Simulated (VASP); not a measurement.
# BeH2 (I4/mmm) in VASP: a series of runs

BeH2 is run at these levels: PBE; tasks: relaxation of cell and atoms, single point.

Program: VASP 6.6.1. These are calculated values, not measurements. Logs are shortened: lines on timing, memory, paths and dates and some standing lists are left out, and cuts for length are marked.

**1. The cell of the first run**

It takes space group I4/mmm (No. 139, tetragonal). Conventional cell: a = 2.112 Å, b = 2.112 Å, c = 8.371 Å, α = 90.00°, β = 90.00°, γ = 90.00°. Be (site symmetry 4/mmm) has 8 H at 1.80 Å and 4 Be at 2.11 Å within 2.4 Å. H (site symmetry 4mm) has 4 Be at 1.80 Å and 5 H at 2.00 to 2.11 Å within 2.4 Å.

The cell was built from a structure type or drawn by symmetry, and may not be a known phase.

**2. Relaxation of cell and atoms, PBE**

INCAR

```
SYSTEM = BeH2
PREC = Accurate
ENCUT = 600
EDIFF = 1E-7
ISMEAR = 0
SIGMA = 0.1
LREAL = .FALSE.
LASPH = .TRUE.
NELM = 100
ALGO = Normal
ISIF = 3
LWAVE = .FALSE.
LCHARG = .FALSE.
GGA = PE
IBRION = 2
NSW = 100
EDIFFG = -0.01
```

KPOINTS

```
regular mesh
0
G
  30 30 30
  0 0 0
```

POSCAR

```
BeH2
1.0
   -1.0559406534      1.0559406534      4.1855136290
    1.0559406534     -1.0559406534      4.1855136290
    1.0559406534      1.0559406534     -4.1855136290
Be H
1 2
Direct
    0.0000000000      0.0000000000      0.0000000000
    0.6194925868      0.6194925868      0.0000000000
    0.3805074132      0.3805074132      0.0000000000
```

Potentials or basis: VASP PAW PBE potentials, release 64 (Be, H).

The run is started by

```
> cat potpaw_PBE.64/Be/POTCAR potpaw_PBE.64/H/POTCAR > POTCAR
> mpirun -np 1 vasp_std > vasp.out
```

OUTCAR:

```text
SYSTEM = BeH2
   PREC = Accurate
   ENCUT = 600
   EDIFF = 1E-7
   ISMEAR = 0
   LREAL = .FALSE.
   LASPH = .TRUE.
   NELM = 100
   ISIF = 3
   GGA = PE
   IBRION = 2
   NSW = 100
   EDIFFG = -0.01

 ion  position               nearest neighbor table
   1  0.000  0.000  0.000-
   2  0.619  0.619  0.000-
   3  0.381  0.381  0.000-

  LATTYP: Found a body centered tetragonal cell.
 ALAT       =     2.1118813068
 C/A-ratio  =     3.9637773350

  Lattice vectors:

 A1 = (  -1.0559406534,   1.0559406534,   4.1855136290)
 A2 = (   1.0559406534,  -1.0559406534,   4.1855136290)
 A3 = (   1.0559406534,   1.0559406534,  -4.1855136290)

Analysis of symmetry for initial positions (statically):
=====================================================================
 Subroutine PRICEL returns:
 Original cell was already a primitive cell.

 Routine SETGRP: Setting up the symmetry group for a
 body centered tetragonal supercell.

 Subroutine GETGRP returns: Found 16 space group operations
 (whereof 16 operations were pure point group operations)
 out of a pool of 16 trial point group operations.

The static configuration has the point symmetry D_4h.

Analysis of symmetry for dynamics (positions and initial velocities):
=====================================================================
 Subroutine PRICEL returns:
 Original cell was already a primitive cell.

 Routine SETGRP: Setting up the symmetry group for a
 body centered tetragonal supercell.

 Subroutine GETGRP returns: Found 16 space group operations
 (whereof 16 operations were pure point group operations)
 out of a pool of 16 trial point group operations.

The dynamic configuration has the point symmetry D_4h.

 Subroutine INISYM returns: Found 16 space group operations
 (whereof 16 operations are pure point group operations),
 and found     1 'primitive' translations

----------------------------------------------------------------------------------------

                                     Primitive cell

  volume of cell :      18.6676

  direct lattice vectors                    reciprocal lattice vectors
    -1.055940653  1.055940653  4.185513629     0.000000000  0.473511460  0.119459652
     1.055940653 -1.055940653  4.185513629     0.473511460  0.000000000  0.119459652
     1.055940653  1.055940653 -4.185513629     0.473511460  0.473511460  0.000000000

  length of vectors
     4.443933580  4.443933580  4.443933580     0.488347940  0.488347940  0.669646328

  position of ions in fractional coordinates (direct lattice)
     0.000000000  0.000000000  0.000000000
     0.619492587  0.619492587  0.000000000
     0.380507413  0.380507413  0.000000000

  ion indices of the primitive-cell ions
   primitive index   ion index
                 1           1
                 2           2
                 3           3

----------------------------------------------------------------------------------------

 KPOINTS: regular mesh

Automatic generation of k-mesh.
 Grid dimensions read from file:
 generate k-points for:   30   30   30

 Generating k-lattice:

  Cartesian coordinates                     Fractional coordinates (reciprocal lattice)
     0.000000000  0.015783715  0.003981988     0.033333333  0.000000000 -0.000000000
     0.015783715  0.000000000  0.003981988     0.000000000  0.033333333 -0.000000000
     0.015783715  0.015783715  0.000000000     0.000000000  0.000000000  0.033333333

  Length of vectors
     0.016278265  0.016278265  0.022321544

  Shift w.r.t. Gamma in fractional coordinates (k-lattice)
     0.000000000  0.000000000  0.000000000

 Subroutine IBZKPT returns following result:
 ===========================================

 Found   1992 irreducible k-points:

 Following reciprocal coordinates:
            Coordinates               Weight
  0.000000  0.000000  0.000000      1.000000
  0.033333  0.000000 -0.000000      8.000000
  0.066667 -0.000000  0.000000      8.000000
  0.100000  0.000000  0.000000      8.000000
  0.133333  0.000000  0.000000      8.000000
  0.166667 -0.000000  0.000000      8.000000
[... 16 lines left out ...]
  0.233333  0.033333  0.000000     16.000000
  0.266667  0.033333  0.000000     16.000000
 [... further k-points ...]
   k-points           NKPTS =   1992   k-points in BZ     NKDIM =   1992   number of bands    NBANDS=      6
   number of dos      NEDOS =    301   number of ions     NIONS =      3
   total plane-waves  NPLWV =  46656
   dimension x,y,z NGX =    36 NGY =   36 NGZ =   36
   dimension x,y,z NGXF=    72 NGYF=   72 NGZF=   72
   ions per type =               1   2
   NGX,Y,Z   is equivalent  to a cutoff of  13.47, 13.47, 13.47 a.u.
   NGXF,Y,Z  is equivalent  to a cutoff of  26.93, 26.93, 26.93 a.u.
 SYSTEM =  BeH2
   PREC   = accura    normal or accurate (medium, high low for compatibility)
   ISTART =      0    job   : 0-new  1-cont  2-samecut
   ICHARG =      2    charge: 1-file 2-atom 10-const
   ISPIN  =      1    spin polarized calculation?
   LNONCOLLINEAR =      F non collinear calculations
   LSORBIT =      F    spin-orbit coupling
   LASPH  =      T    aspherical Exc in radial PAW
   ENCUT  =  600.0 eV  44.10 Ry    6.64 a.u.   8.88  8.88  8.88*2*pi/ulx,y,z
   NELM   =    100;   NELMIN=  2; NELMDL= -5     # of ELM steps
   EDIFF  = 0.1E-06   stopping-criterion for ELM
   LREAL  =      F    real-space projection
   EDIFFG = -.1E-01   stopping-criterion for IOM
   NSW    =    100    number of steps for IOM
   IBRION =      2    ionic relax: 0-MD 1-quasi-New 2-CG
   NFREE  =      1    steps in history (QN), initial steepest desc. (CG)
   ISIF   =      3    stress and relaxation
   ISYM   =      2    0-nonsym 1-usesym 2-fastsym
   POTIM  = 0.5000    time-step for ionic-motion
   TEBEG  =    0.0;   TEEND  =   0.0 temperature during run
   PSTRESS=    0.0 pullay stress
   NELECT =       4.0000    total number of electrons
   NUPDOWN=      -1.0000    fix difference up-down
   EMIN   =  10.00;   EMAX   =-10.00  energy-range for DOS
   EFERMI =   0.00;   METHOD = LEGACY
   ISMEAR =     0;   SIGMA  =   0.10  broadening in eV -4-tet -1-fermi 0-gaus
   EFERMI_NEDOS =   21; number of points for ismear=-14 and -15
   IALGO  =     38    algorithm
   IMIX   =      4    mixing-type and parameters
     AMIX     =   0.40;   BMIX     =  1.00
     AMIX_MAG =   1.60;   BMIX_MAG =  1.00
  volume/ion in A,a.u.               =       6.22        41.99
  Fermi-wavevector in a.u.,A,eV,Ry     =   0.979638  1.851247 13.057380  0.959690
  Thomas-Fermi vector in A             =   2.110506
   LORBIT       =      0    0 simple, 1 ext, 2 COOP (PROOUT), +10 PAW based schemes
   GGA     = PE    functional components
   LHFCALC =     F    Hartree Fock is set to
   AEXX    =    0.0000 exact exchange contribution
   IVDW    =     0    specifies the selected vdW correction
   LEPSILON=     F    determine dielectric tensor
   LRPA    =     F    only Hartree local field effects (RPA)
 conjugate gradient relaxation of ions
 non-spin polarized calculation
 Gauss-broadening in eV      SIGMA  =   0.10
  energy-cutoff  :      600.00
  volume of cell :       18.67
 maximum number of plane-waves:       635
   NGX = 17   NGY = 17   NGZ = 17

--------------------------------------- Ionic step        1  -------------------------------------------

 number of electron       4.0000000 magnetization

 Free energy of the ion-electron system (eV)
  ---------------------------------------------------
  ext. energy  EPLUGINS =         0.00000000
  ---------------------------------------------------
  free energy    TOTEN  =        -8.54834813 eV

  energy without entropy =       -8.54559523  energy(sigma->0) =       -8.54697168

------------------------ aborting loop because EDIFF is reached ----------------------------------------

  FORCE on cell =-STRESS in cart. coord.  units (eV):
  Direction    XX          YY          ZZ          XY          YZ          ZX
  --------------------------------------------------------------------------------------
  -------------------------------------------------------------------------------------
  Total        0.0650299      0.0650299     -0.0560040      0.0000000      0.0000000      0.0000000
  in kB        5.5813038      5.5813038     -4.8066418      0.0000000      0.0000000      0.0000000
  external PRESSURE =       2.1186552 kB  Pullay stress =       0.0000000 kB
[... 92 lines left out ...]
  FREE ENERGIE OF THE ION-ELECTRON SYSTEM (eV)
  ---------------------------------------------------
  free  energy   TOTEN  =        -8.5486021098 eV

  energy  without entropy=       -8.5458550410  energy(sigma->0) =       -8.54722858

 E-fermi :   3.3261     XC(G=0):  -9.2985

 val. band max:        3.3253209935   @ k =  -0.1333  -0.4667   0.0333
 cond. band min:       3.3273923072   @ k =  -0.1000   0.4000   0.0333
 fundamental gap:      0.0020713136
 Fermi energy:         3.3260987078

 k-point     1 :       0.0000    0.0000    0.0000
  band No.  band energies     occupation
      1      -9.2528      2.00000
      2      -3.6885      2.00000
      3       4.4888      0.00000
      4      17.2814      0.00000
      5      17.2814      0.00000
      6      18.6458      0.00000

 k-point     2 :       0.0333    0.0000   -0.0000
  band No.  band energies     occupation
      1      -9.2231      2.00000
      2      -3.6601      2.00000
      3       4.5274      0.00000
      4      16.8669      0.00000
      5      17.3115      0.00000
      6      18.5271      0.00000
[... 190 lines left out ...]
 k-point    24 :       0.2667    0.0333    0.0000
  band No.  band energies     occupation
      1      -7.3912      2.00000
      2      -1.9345      2.00000
      3       6.7071      0.00000
      4       8.4247      0.00000
      5      11.9975      0.00000
      6      18.4239      0.00000

 [... further k-points ...]

[... ionic steps 4 to 8 ...]

--------------------------------------- Ionic step        9  -------------------------------------------

 number of electron       4.0000000 magnetization

------------------------ aborting loop because EDIFF is reached ----------------------------------------

  FORCE on cell =-STRESS in cart. coord.  units (eV):
  Direction    XX          YY          ZZ          XY          YZ          ZX
  --------------------------------------------------------------------------------------
  -------------------------------------------------------------------------------------
  Total       -0.0252078     -0.0252078     -0.0422353      0.0000000      0.0000000      0.0000000
  in kB       -2.2516161     -2.2516161     -3.7725436      0.0000000      0.0000000      0.0000000
  external PRESSURE =      -2.7585919 kB  Pullay stress =       0.0000000 kB
[... 59 lines left out ...]
  energy  without entropy=       -8.5471037366  energy(sigma->0) =       -8.54858986

--------------------------------------- Ionic step       11  -------------------------------------------

 number of electron       4.0000000 magnetization

 Free energy of the ion-electron system (eV)
  ---------------------------------------------------
  ext. energy  EPLUGINS =         0.00000000
  ---------------------------------------------------
  free energy    TOTEN  =        -8.55044496 eV

  energy without entropy =       -8.54749565  energy(sigma->0) =       -8.54897030

 E-fermi :   3.6092     XC(G=0):  -9.4862

 val. band max:        3.6084629460   @ k =  -0.4000   0.3000  -0.0000
 cond. band min:       3.6134867162   @ k =   0.4333   0.0667   0.0000
 fundamental gap:      0.0050237702
 Fermi energy:         3.6092013044

 k-point     1 :       0.0000    0.0000    0.0000
  band No.  band energies     occupation
      1      -9.1147      2.00000
      2      -3.2079      2.00000
      3       4.8288      0.00000
      4      17.5827      0.00000
      5      17.5827      0.00000
      6      19.0102      0.00000

 k-point     2 :       0.0333    0.0000   -0.0000
  band No.  band energies     occupation
      1      -9.0844      2.00000
      2      -3.1809      2.00000
      3       4.8683      0.00000
      4      17.1711      0.00000
      5      17.6127      0.00000
      6      18.8788      0.00000
[... 190 lines left out ...]
 k-point    24 :       0.2667    0.0333    0.0000
  band No.  band energies     occupation
      1      -7.2146      2.00000
      2      -1.5605      2.00000
      3       7.0693      0.00000
      4       8.7613      0.00000
      5      12.1639      0.00000
      6      18.8036      0.00000

 [... further k-points ...]

------------------------ aborting loop because EDIFF is reached ----------------------------------------

  FORCE on cell =-STRESS in cart. coord.  units (eV):
  Direction    XX          YY          ZZ          XY          YZ          ZX
  --------------------------------------------------------------------------------------
  -------------------------------------------------------------------------------------
  Total       -0.0010786     -0.0010786      0.0007658      0.0000000     -0.0000000     -0.0000000
  in kB       -0.0967551     -0.0967551      0.0686943      0.0000000     -0.0000000     -0.0000000
  external PRESSURE =      -0.0416053 kB  Pullay stress =       0.0000000 kB
[... 18 lines left out ...]
  FREE ENERGIE OF THE ION-ELECTRON SYSTEM (eV)
  ---------------------------------------------------
  free  energy   TOTEN  =        -8.5504449583 eV

  energy  without entropy=       -8.5474956514  energy(sigma->0) =       -8.54897030

 reached required accuracy - stopping structural energy minimisation
```

It took 49 min on 1 thread of Intel Xeon Platinum 8259CL at 2.50GHz (Skylake/Cascade Lake), shared host; peak memory 0.5 GiB.

What came out:

```yaml
Free_energy: -8.5504 eV
Relaxed_volume: 5.95 Å³/atom
Relaxed_cell: a = 4.260 Å, b = 4.260 Å, c = 4.260 Å, α = 151.23°, β = 151.23°, γ = 41.13°
Space_group_after_relaxing_to_0.1_Å: I4/mmm (No. 139)
Energy_gained_by_relaxing: 0.7 meV/atom
Ionic_steps: 11
Pressure_after_relaxing: 0.0 GPa
Band_gap_on_the_k_mesh: zero (bands 2 and 3 overlap by 2.09 eV)
```

Step by step:
```
step  energy change (eV)  largest force (eV/Å)  pressure (GPa)  volume (Å³)
   1              0.0000                0.0099            0.21        18.67
   2             -0.0002                0.0131            0.04        18.69
   3             -0.0003                0.0181           -0.25        18.73
   4             -0.0003                0.0168           -0.25        18.70
   5             -0.0006                0.0130           -0.26        18.63
   6             -0.0011                0.0055           -0.29        18.50
   7             -0.0018                0.0090           -0.30        18.22
   8             -0.0018                0.0300           -0.27        17.67
   9             -0.0020                0.0187           -0.28        17.94
  10             -0.0017                0.0444            0.62        17.69
  11             -0.0021                0.0007            0.00        17.86
```

Final structure:
```
CELL_PARAMETERS angstrom
-1.05811 1.05811 3.98817
1.05811 -1.05811 3.98817
1.05811 1.05811 -3.98817
ATOMIC_POSITIONS crystal
Be 0.00000 0.00000 0.00000
H 0.62547 0.62547 0.00000
H 0.37453 0.37453 0.00000
```

Levels at points of the mesh, in eV from the Fermi level:
```tsv
k point	band 1	band 2	band 3	band 4	band 5
(0.00, 0.00, 0.00)	-12.72	-6.82	1.22	13.97	13.97
(0.50, 0.00, 0.00)	-8.27	-2.33	-0.36	1.99	7.99
(0.50, 0.50, 0.00)	-1.32	0.43	0.65	2.36	8.90
(0.50, 0.50, 0.50)	-11.79	-9.26	8.56	8.76	13.85
```

**3. Single point, PBE**

INCAR

```
ALGO = Normal ; EDIFF = 1E-6
ENCUT = 520 ; GGA = PE
ISIF = 2 ; ISMEAR = 0
LASPH = T ; LCHARG = T
LELF = T ; LREAL = F
LVHAR = T ; LWAVE = F
NBANDS = 9 ; NELM = 100
PREC = Accurate ; SIGMA = 0.1
```

KPOINTS

```
k-points
0
Gamma
  10 10 10
```

POSCAR is that of step 2.

Potentials or basis: VASP PAW PBE potentials, release 64 (Be, H).

The run is started by

```
> cat potpaw_PBE.64/Be/POTCAR potpaw_PBE.64/H/POTCAR > POTCAR
> mpirun -np 1 vasp_std > vasp.out
```

Wall time 34 s (1 thread of Intel Xeon Platinum 8259CL at 2.50GHz (Skylake/Cascade Lake), shared host); peak memory 0.19 GiB.

It converged, with:

| Item | Value |
| --- | --- |
| Free energy | -8.5541 eV |
| Pressure | -0.1 GPa |
| Largest force | 0.007 eV/Å |
| Band gap on the k mesh | zero (bands 2 and 3 overlap by 2.01 eV) |

Forces on the atoms (eV/Å):
```
Be   0.000  0.000  0.000
H    0.000  0.000 -0.007
H    0.000  0.000  0.007
```

Stress tensor (GPa, compression positive):
```
-0.16  0.00  0.00
 0.00 -0.16  0.00
 0.00  0.00 -0.02
```

Levels at points of the mesh, in eV from the Fermi level:
```
           k point  band 1  band 2  band 3  band 4  band 5  band 6  band 7
(0.00, 0.00, 0.00)  -12.64   -7.22    1.04   13.99   13.99   15.27   18.11
(0.50, 0.00, 0.00)   -8.31   -2.21   -0.53    2.04    7.68   12.84   17.97
(0.50, 0.50, 0.00)   -1.31    0.44    0.59    2.40    8.85   10.15   11.08
(0.50, 0.50, 0.50)  -11.98   -9.05    7.48    7.73   13.91   13.91   17.67
```
